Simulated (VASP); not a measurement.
GeSb2Te4:

```
CELL_PARAMETERS angstrom
0.00000 5.07883 5.07883
5.07883 0.00000 5.07883
5.07883 5.07883 0.00000
ATOMIC_POSITIONS crystal
Ge 0.25000 0.25000 0.25000
Sb 0.50000 0.50000 0.50000
Sb 0.00000 0.00000 0.00000
Te 0.36909 0.36909 0.36909
Te 0.36909 0.36909 0.89272
Te 0.36909 0.89272 0.36909
Te 0.89272 0.36909 0.36909
```

The cell was generated, and may not be a known phase.

```yaml
Program: VASP 6.6.1
Task: relaxation of cell and atoms
Functional: PBE
Potentials_or_basis: VASP PAW PBE potentials, release 64 (Ge_d, Sb, Te)
Cutoff: 600 eV
k_mesh: 4 × 4 × 4
Occupations: gaussian, width 0.1 eV
Spin: no spin polarisation
```

At the start: pressure 38.3 GPa; volume 37.43 Å³/atom.

Problem. Where does the relaxation end?

Solution. Over 10 steps the energy falls by 2277.1 meV/atom and the volume is 71.40 Å³/atom (+90.7 %); space group F-43m (No. 216, to 0.1 Å) before and after.

The path:
```
step  energy change (eV)  largest force (eV/Å)  pressure (GPa)  volume (Å³)
   1              0.0000                2.6494           38.32       262.01
   2            -13.2353                0.0222           -2.08       769.15
   3            -15.8149                0.7533            0.60       484.52
   4            -15.8163                0.6291           -0.31       517.14
   5            -15.8375                0.6851            0.06       502.31
   6            -15.8363                0.7076            0.23       496.46
   7            -15.9082                0.3863            0.04       499.90
   8            -15.9376                0.0062           -0.13       504.24
   9            -15.9376                0.0215           -0.12       504.06
  10            -15.9396                0.0082           -0.01       499.78
```

Final structure:
```xyz
7
Lattice="0.0000 6.2987 6.2987 6.2987 0.0000 6.2987 6.2987 6.2987 0.0000" Properties=species:S:1:pos:R:3 pbc="T T T"
Ge    3.1493    3.1493    3.1493
Sb    6.2987    6.2987    6.2987
Sb    6.2987    6.2987    0.0000
Te    4.6703    4.6703    4.6703
Te    7.9270    7.9270    4.6703
Te    7.9270    4.6703    7.9270
Te    4.6703    7.9270    7.9270
```

Caveat: the volume moved by over 15 % at a fixed basis, so the end points are rough.

Run time: the PBE cell relaxation behind this (7 atoms in its input) took 21 min of wall time on one MPI rank of Intel Xeon Platinum 8259CL (Skylake/Cascade Lake). Command: `mpirun -np 1 vasp_std > vasp.out`. The host was shared, so the time is rough.
